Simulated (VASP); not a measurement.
Set up this calculation in VASP 6.6.1, as the native input.

```
Task                   : single point
Functional             : PBE
Potentials or basis    : VASP PAW PBE potentials, release 64 (Pb_d, C)
Cutoff                 : 600 eV
k mesh                 : 6 × 6 × 5
Occupations            : gaussian, width 0.2 eV
Spin                   : no spin polarisation
Dipole correction      : no
Further INCAR settings : ALGO = Normal; EDIFF = 1e-06; NBANDS = 16
```

The structure of PbC lies in POSCAR:

```
PbC
1.0
    3.5817263247      0.0000000028      0.0000000000
   -1.7908631648      3.1018659852      0.0000000000
    0.0000000000      0.0000000000      3.1898575623
Pb C
1 1
Direct
    0.6666666667      0.3333333333      0.5000000000
    0.0000000000      0.0000000000      0.0000000000
```

The cell was generated, and may not be a known phase.

These files were run (other wordings do the same):

INCAR

```
SYSTEM = PbC
PREC = Accurate ; ENCUT = 600
EDIFF = 1E-6 ; ISMEAR = 0
SIGMA = 0.2 ; LREAL = .False.
LASPH = .True. ; NELM = 120
ALGO = Normal ; ISIF = 2
LWAVE = .False. ; LCHARG = .False.
GGA = PE ; NBANDS = 16
GGA_COMPAT = .False.
```

KPOINTS

```
regular mesh
0
Gamma
  6 6 5
  0 0 0
```

Potentials or basis: VASP PAW PBE potentials, release 64 (Pb_d, C).

Command:

```console
$ cat potpaw_PBE.64/Pb_d/POTCAR potpaw_PBE.64/C/POTCAR > POTCAR
$ mpirun -np 1 vasp_std > vasp.out
```

Results of the run:

The pressure is -0.4 GPa and the band gap on the k mesh is zero (bands 9 and 10 overlap by 2.82 eV).

Caveat: the k points lie up to 0.39 Å⁻¹ apart, too coarse for converged energies and pressures of a metal; spin-orbit coupling is left out, which moves the levels of the heavy elements.

Wall time 16 s on 1 thread of Intel Xeon 8481C (shared host), peak memory 0.17 GiB.
